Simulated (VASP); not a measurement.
# Sn4S8F (a cell with a defect) in VASP: single point with PBE+D3(BJ)

Aim: the single point of Sn4S8F (a cell with a defect) with PBE+D3(BJ).

All numbers are computed with VASP 6.6.1; they aren't measurements. Logs are shortened: lines on timing, memory, paths and dates and some standing lists are left out, and cuts for length are marked.

## Step 1: The cell of the first run

The cell holds a defect, 13 atoms: a = 7.210 Å, b = 6.244 Å, c = 5.460 Å, α = 90.00°, β = 90.00°, γ = 90.00°.

## Step 2: Single point, PBE+D3(BJ), collinear spin, zero start

File INCAR:

```
SYSTEM = Sn4S8F
ALGO = Normal ; EDIFF = 1E-6
ENCUT = 520 ; GGA = PE
ISIF = 2 ; ISMEAR = 0
ISPIN = 2 ; IVDW = 12
LASPH = .True. ; LCHARG = .False.
LORBIT = 11 ; LREAL = .False.
LWAVE = .False. ; MAGMOM = 0 0 0 0 0 0 0 0 0 0 0 0 0
NBANDS = 72 ; NELM = 150
PREC = Accurate ; SIGMA = 0.05
```

File KPOINTS:

```
k-points
0
Gamma
  2 2 3
  0 0 0
```

File POSCAR:

```
Sn4S8F
1.0
   -3.6050000000     -6.2440430000      0.0000000000
    5.4075000000     -3.1220220000      0.0000000000
    0.0000000000      0.0000000000      5.4600000000
Sn S F
4 8 1
Direct
    0.7618575878      0.4872311797      0.0307948718
    0.5024116402     -0.0111443434      0.0011589744
    0.2503396832      0.4841561827     -0.0153082418
   -0.0057972829     -0.0110093768     -0.0927228938
    0.5238946176      0.6415142111      0.7604454212
    0.4950980975      0.3196051117      0.2722064103
    0.2646532189      0.1563480082      0.6991624542
    0.1993339008      0.8288498775      0.2318498168
   -0.0008637297      0.6285372639      0.6988089744
    0.0111126388      0.2975328827      0.2479313187
    0.7347513592      0.1688831530      0.7077419414
    0.7836816222      0.8426696714      0.2511313187
    0.4481307701      0.8087105735      0.3862950549
```

Potentials or basis: VASP PAW PBE potentials, release 64 (Sn_d, S, F).

Command:

```
$ cat potpaw_PBE.64/Sn_d/POTCAR potpaw_PBE.64/S/POTCAR potpaw_PBE.64/F/POTCAR > POTCAR
$ mpirun -np 1 vasp_std > vasp.out
```

OUTCAR:

```text
SYSTEM = Sn4S8F
   EDIFF = 1E-6
   ENCUT = 520
   GGA = PE
   ISIF = 2
   ISMEAR = 0
   ISPIN = 2
   IVDW = 12
   LASPH = .True.
   LORBIT = 11
   LREAL = .False.
   NELM = 150
   PREC = Accurate
 IVDW          = 12

 ion  position               nearest neighbor table
   1  0.762  0.487  0.031-  10 2.46   5 2.46  12 2.53   6 2.56   9 2.64  11 2.66   3 3.53   4 3.60
                             4 3.62   2 3.63   2 3.65   3 3.70
   2  0.502  0.989  0.001-  13 2.42   5 2.54   6 2.54  11 2.58   7 2.60  12 2.61   8 2.71   4 3.58
                             3 3.59   1 3.63   3 3.64   1 3.65   4 3.70
   3  0.250  0.484  0.985-   5 2.52  10 2.53   9 2.56   8 2.57   7 2.58   6 2.58   1 3.53   2 3.59
                             4 3.63   2 3.64   4 3.68   1 3.70
   4  0.994  0.989  0.907-  11 2.44   7 2.49   8 2.52   9 2.52  12 2.58  10 2.68   2 3.58   1 3.60
                             1 3.62   3 3.63   3 3.68   2 3.70
   5  0.524  0.642  0.760-   1 2.46   3 2.52   2 2.54
   6  0.495  0.320  0.272-   2 2.54   1 2.56   3 2.58
   7  0.265  0.156  0.699-   4 2.49   3 2.58   2 2.60
   8  0.199  0.829  0.232-  13 1.99   4 2.52   3 2.57   2 2.71
   9  0.999  0.629  0.699-   4 2.52   3 2.56   1 2.64
  10  0.011  0.298  0.248-   1 2.46   3 2.53   4 2.68
  11  0.735  0.169  0.708-   4 2.44   2 2.58   1 2.66
  12  0.784  0.843  0.251-   1 2.53   4 2.58   2 2.61
  13  0.448  0.809  0.386-   8 1.99   2 2.42

  LATTYP: Found a simple orthorhombic cell.
 ALAT       =     5.4600000000
 B/A-ratio  =     1.1435976870
 C/A-ratio  =     1.3205127949

  Lattice vectors:

 A1 = (   0.0000000000,   0.0000000000,  -5.4600000000)
 A2 = (   5.4075000000,  -3.1220220000,   0.0000000000)
 A3 = (  -3.6050000000,  -6.2440430000,   0.0000000000)

Analysis of symmetry for initial positions (statically):
=====================================================================
 Subroutine PRICEL returns:
 Original cell was already a primitive cell.

 Routine SETGRP: Setting up the symmetry group for a
 simple orthorhombic supercell.

 Subroutine GETGRP returns: Found  1 space group operations
 (whereof  1 operations were pure point group operations)
 out of a pool of  8 trial point group operations.

The static configuration has the point symmetry C_1 .

Analysis of symmetry for dynamics (positions and initial velocities):
=====================================================================
 Subroutine PRICEL returns:
 Original cell was already a primitive cell.

 Routine SETGRP: Setting up the symmetry group for a
 simple orthorhombic supercell.

 Subroutine GETGRP returns: Found  1 space group operations
 (whereof  1 operations were pure point group operations)
 out of a pool of  8 trial point group operations.

The dynamic configuration has the point symmetry C_1 .

Analysis of structural, dynamic, and magnetic symmetry:
=====================================================================
 Subroutine PRICEL returns:
 Original cell was already a primitive cell.

 Routine SETGRP: Setting up the symmetry group for a
 simple orthorhombic supercell.

 Subroutine GETGRP returns: Found  1 space group operations
 (whereof  1 operations were pure point group operations)
 out of a pool of  8 trial point group operations.

The overall configuration has the point symmetry C_1 .

 Subroutine INISYM returns: Found  1 space group operations
 (whereof  1 operations are pure point group operations),
 and found     1 'primitive' translations

----------------------------------------------------------------------------------------

                                     Primitive cell

  volume of cell :     245.8068

  direct lattice vectors                    reciprocal lattice vectors
    -3.605000000 -6.244043000  0.000000000    -0.069348136 -0.120114479  0.000000000
     5.407500000 -3.122022000  0.000000000     0.138696250 -0.080076319  0.000000000
     0.000000000  0.000000000  5.460000000     0.000000000  0.000000000  0.183150183

  length of vectors
     7.209999860  6.244043371  5.460000000     0.138696258  0.160152635  0.183150183

  position of ions in fractional coordinates (direct lattice)
     0.761857588  0.487231180  0.030794872
     0.502411640  0.988855657  0.001158974
     0.250339683  0.484156183  0.984691758
     0.994202717  0.988990623  0.907277106
     0.523894618  0.641514211  0.760445421
     0.495098097  0.319605112  0.272206410
     0.264653219  0.156348008  0.699162454
     0.199333901  0.828849877  0.231849817
     0.999136270  0.628537264  0.698808974
     0.011112639  0.297532883  0.247931319
     0.734751359  0.168883153  0.707741941
     0.783681622  0.842669671  0.251131319
     0.448130770  0.808710574  0.386295055

  ion indices of the primitive-cell ions
[... 46 lines left out ...]
  0.500000  0.500000  0.000000      1.000000
  0.000000  0.000000  0.333333      2.000000
  0.500000 -0.000000  0.333333      2.000000
  0.000000  0.500000  0.333333      2.000000
  0.500000  0.500000  0.333333      2.000000
   k-points           NKPTS =      8   k-points in BZ     NKDIM =      8   number of bands    NBANDS=     72
   number of dos      NEDOS =    301   number of ions     NIONS =     13
   total plane-waves  NPLWV = 108864
   dimension x,y,z NGX =    54 NGY =   48 NGZ =   42
   dimension x,y,z NGXF=   108 NGYF=   96 NGZF=   84
   ions per type =               4   8   1
   NGX,Y,Z   is equivalent  to a cutoff of  12.45, 12.78, 12.79 a.u.
   NGXF,Y,Z  is equivalent  to a cutoff of  24.90, 25.56, 25.58 a.u.
 SYSTEM =  Sn4S8F
   PREC   = accura    normal or accurate (medium, high low for compatibility)
   ISTART =      0    job   : 0-new  1-cont  2-samecut
   ICHARG =      2    charge: 1-file 2-atom 10-const
   ISPIN  =      2    spin polarized calculation?
   LNONCOLLINEAR =      F non collinear calculations
   LSORBIT =      F    spin-orbit coupling
   LASPH  =      T    aspherical Exc in radial PAW
   ENCUT  =  520.0 eV  38.22 Ry    6.18 a.u.  13.41 11.61 10.15*2*pi/ulx,y,z
   NELM   =    150;   NELMIN=  2; NELMDL= -5     # of ELM steps
   EDIFF  = 0.1E-05   stopping-criterion for ELM
   LREAL  =      F    real-space projection
   EDIFFG = 0.1E-04   stopping-criterion for IOM
   NSW    =      0    number of steps for IOM
   IBRION =     -1    ionic relax: 0-MD 1-quasi-New 2-CG
   NFREE  =      0    steps in history (QN), initial steepest desc. (CG)
   ISIF   =      2    stress and relaxation
   ISYM   =      2    0-nonsym 1-usesym 2-fastsym
   POTIM  = 0.5000    time-step for ionic-motion
   TEBEG  =    0.0;   TEEND  =   0.0 temperature during run
   PSTRESS=    0.0 pullay stress
   NELECT =     111.0000    total number of electrons
   NUPDOWN=      -1.0000    fix difference up-down
   EMIN   =  10.00;   EMAX   =-10.00  energy-range for DOS
   EFERMI =   0.00;   METHOD = LEGACY
   ISMEAR =     0;   SIGMA  =   0.05  broadening in eV -4-tet -1-fermi 0-gaus
   EFERMI_NEDOS =   21; number of points for ismear=-14 and -15
   IALGO  =     38    algorithm
   IMIX   =      4    mixing-type and parameters
     AMIX     =   0.40;   BMIX     =  1.00
     AMIX_MAG =   1.60;   BMIX_MAG =  1.00
  volume/ion in A,a.u.               =      18.91       127.60
  Fermi-wavevector in a.u.,A,eV,Ry     =   1.255985  2.373468 21.463178  1.577499
  Thomas-Fermi vector in A             =   2.389715
   LORBIT       =     11    0 simple, 1 ext, 2 COOP (PROOUT), +10 PAW based schemes
   GGA     = PE    functional components
   LHFCALC =     F    Hartree Fock is set to
   AEXX    =    0.0000 exact exchange contribution
   IVDW    =    12    specifies the selected vdW correction
   LEPSILON=     F    determine dielectric tensor
   LRPA    =     F    only Hartree local field effects (RPA)
 spin polarized calculation
 Gauss-broadening in eV      SIGMA  =   0.05
  energy-cutoff  :      520.00
  volume of cell :      245.81
 maximum number of plane-waves:      6653
 NGX is ok and might be reduce to    54
   NGX = 27   NGY = 23   NGZ = 21

 number of electron     110.9999997 magnetization       0.0000000

 number of electron     110.9999997 magnetization      -0.0000000

 Free energy of the ion-electron system (eV)
  ---------------------------------------------------
  ext. energy  EPLUGINS =         0.00000000
  ---------------------------------------------------
  free energy    TOTEN  =       -53.02819434 eV

  energy without entropy =      -53.02819238  energy(sigma->0) =      -53.02819336

 E-fermi :   7.0788     XC(G=0): -10.4058

 val. band max:        6.9332743809   @ k =   0.5000  -0.0000   0.3333
 cond. band min:       7.2243708423   @ k =   0.0000   0.5000   0.3333
 fundamental gap:      0.2910964614
 Fermi energy:         7.0788063319

 spin component 1

 k-point     1 :       0.0000    0.0000    0.0000
  band No.  band energies     occupation
      1     -16.3892      1.00000
      2     -14.9063      1.00000
      3     -14.8891      1.00000
      4     -14.8711      1.00000
      5     -14.8462      1.00000
      6     -14.8153      1.00000
[... 549 lines left out ...]
     66      12.1379      0.00000
     67      12.2770      0.00000
 Fermi energy:         7.0788063319

 spin component 2

 k-point     1 :       0.0000    0.0000    0.0000
  band No.  band energies     occupation
      1     -16.3892      1.00000
      2     -14.9063      1.00000
      3     -14.8891      1.00000
      4     -14.8711      1.00000
      5     -14.8462      1.00000
      6     -14.8153      1.00000
[... 549 lines left out ...]
     66      12.1379      0.00000
     67      12.2770      0.00000
 [bands above 67 left out]

------------------------ aborting loop because EDIFF is reached ----------------------------------------

 Edisp (eV)   -4.55172

 E8    (eV) :    -1.8459

  FORCE on cell =-STRESS in cart. coord.  units (eV):
  Direction    XX          YY          ZZ          XY          YZ          ZX
  --------------------------------------------------------------------------------------
  -------------------------------------------------------------------------------------
  Total      10.78140    11.26753    12.07659     1.03427    -0.40516    -4.25479
  in kB      70.27354    73.44219    78.71565     6.74143    -2.64085   -27.73290
  external pressure =       74.14 kB  Pullay stress =        0.00 kB

 VOLUME and BASIS-vectors are now :
 -----------------------------------------------------------------------------
  energy-cutoff  :      520.00
  volume of cell :      245.81
      direct lattice vectors                 reciprocal lattice vectors
    -3.605000000 -6.244043000  0.000000000    -0.069348136 -0.120114479  0.000000000
     5.407500000 -3.122022000  0.000000000     0.138696250 -0.080076319  0.000000000
     0.000000000  0.000000000  5.460000000     0.000000000  0.000000000  0.183150183

 POSITION                                       TOTAL-FORCE (eV/Angst)
 -----------------------------------------------------------------------------------
     -0.11179     -6.27822      0.16814         0.027143      0.055474     -0.025684
      3.53604     -6.22431      0.00633        -0.007802      0.014642      0.040971
      1.71560     -3.07468      5.37642         0.018571      0.034638      0.094378
      1.76387     -9.29549      4.95373         0.008968     -0.003765     -0.011786
      1.58035     -5.27404      4.15203         0.053785      0.110119      0.096550
     -0.05656     -4.08923      1.48625        -0.041915      0.011489      0.036467
     -0.10862     -2.14063      3.81743        -0.026349      0.020094      0.055862
      3.76341     -3.83234      1.26590         0.036191      0.141429      0.143170
     -0.20307     -8.20096      3.81550        -0.002931      0.022243      0.069044
      1.56885     -0.99829      1.35371         0.016995      0.052130      0.004240
     -1.73554     -5.11508      3.86427        -0.010125      0.020036      0.030723
      1.73156     -7.52418      1.37118        -0.087136     -0.101931     -0.018042
      2.75759     -5.32296      2.10917         0.014604     -0.376597     -0.515894
 -----------------------------------------------------------------------------------
    total drift:                               -0.000243      0.001923      0.000709

  FREE ENERGIE OF THE ION-ELECTRON SYSTEM (eV)
  ---------------------------------------------------
  free  energy   TOTEN  =       -57.5799172864 eV

  energy  without entropy=      -57.5799153174  energy(sigma->0) =      -57.57991630

 total charge

# of ion       s       p       d       tot
------------------------------------------
    1        1.037   1.090  10.161  12.288
    2        1.046   0.998  10.139  12.183
    3        1.027   1.072  10.158  12.257
    4        1.054   1.120  10.153  12.327
    5        1.380   2.348   0.000   3.728
    6        1.372   2.341   0.000   3.712
    7        1.373   2.338   0.000   3.711
    8        1.399   2.233   0.000   3.632
    9        1.370   2.341   0.000   3.711
   10        1.370   2.353   0.000   3.724
   11        1.371   2.345   0.000   3.716
   12        1.382   2.310   0.000   3.692
   13        1.768   4.268   0.000   6.036
--------------------------------------------------
tot         16.949  27.157  40.611  84.716

 magnetization (x)

# of ion       s       p       d       tot
------------------------------------------
    1       -0.000  -0.000   0.000  -0.000
    2        0.000   0.000   0.000   0.000
    3       -0.000   0.000  -0.000  -0.000
    4        0.000  -0.000   0.000   0.000
    5        0.000  -0.000   0.000  -0.000
    6       -0.000  -0.000   0.000  -0.000
    7        0.000   0.000   0.000   0.000
    8        0.000  -0.000   0.000   0.000
    9        0.000   0.000   0.000   0.000
   10        0.000   0.000   0.000   0.000
   11       -0.000  -0.000   0.000  -0.000
   12        0.000   0.000   0.000   0.000
   13        0.000  -0.000   0.000  -0.000
--------------------------------------------------
tot          0.000  -0.000  -0.000  -0.000
```

Wall time 6.4 min (1 thread of Oxide Virtual Turin-like, shared host); peak memory 0.46 GiB.

What came out:

- Free energy: -57.5799 eV
- Pressure: 7.4 GPa
- Largest force: 0.639 eV/Å
- Net moment: 0.00 μB per cell
- Valence electrons inside the program's atomic spheres: Sn 12.29, 12.18, 12.26, 12.33; S 3.73, 3.71, 3.63, 3.72, 3.69; F 6.04
- Dispersion energy per atom: -0.350 eV

Forces in eV/Å, atoms in the order of the input:
```
Sn   0.027  0.055 -0.026
Sn  -0.008  0.015  0.041
Sn   0.019  0.035  0.094
Sn   0.009 -0.004 -0.012
S    0.054  0.110  0.097
S   -0.042  0.011  0.036
S   -0.026  0.020  0.056
S    0.036  0.141  0.143
S   -0.003  0.022  0.069
S    0.017  0.052  0.004
S   -0.010  0.020  0.031
S   -0.087 -0.102 -0.018
F    0.015 -0.377 -0.516
```

Stress tensor (GPa, compression positive):
```
 7.03  0.67 -2.77
 0.67  7.34 -0.26
-2.77 -0.26  7.87
```

Levels at points of the mesh, in eV from the Fermi level:
Spin up:
| k point | band 51 | band 52 | band 53 | band 54 | band 55 | band 56 | band 57 | band 58 | band 59 | band 60 |
| --- | --- | --- | --- | --- | --- | --- | --- | --- | --- | --- |
| (0.00, 0.00, 0.00) | -1.54 | -1.40 | -1.26 | -1.03 | -0.59 | 0.18 | 0.85 | 1.14 | 1.38 | 1.56 |
| (0.50, 0.00, 0.00) | -1.83 | -1.54 | -1.35 | -1.02 | -0.86 | -0.25 | 0.99 | 1.61 | 2.16 | 2.38 |
| (0.00, 0.50, 0.00) | -1.23 | -1.11 | -1.01 | -0.95 | -0.70 | 0.28 | 0.87 | 1.09 | 1.76 | 2.19 |
| (0.50, 0.50, 0.00) | -1.69 | -1.48 | -1.24 | -0.93 | -0.82 | -0.22 | 1.28 | 1.54 | 1.76 | 2.33 |
Spin down:
| k point | band 52 | band 53 | band 54 | band 55 | band 56 | band 57 | band 58 | band 59 |
| --- | --- | --- | --- | --- | --- | --- | --- | --- |
| (0.00, 0.00, 0.00) | -1.40 | -1.26 | -1.03 | -0.59 | 0.18 | 0.85 | 1.14 | 1.38 |
| (0.50, 0.00, 0.00) | -1.54 | -1.35 | -1.02 | -0.86 | -0.25 | 0.99 | 1.61 | 2.16 |
| (0.00, 0.50, 0.00) | -1.11 | -1.01 | -0.95 | -0.70 | 0.28 | 0.87 | 1.09 | 1.76 |
| (0.50, 0.50, 0.00) | -1.48 | -1.24 | -0.93 | -0.82 | -0.22 | 1.28 | 1.54 | 1.76 |

Caveat: the k points lie up to 0.50 Å⁻¹ apart; spin-orbit coupling is left out, which moves the levels of the heavy elements.
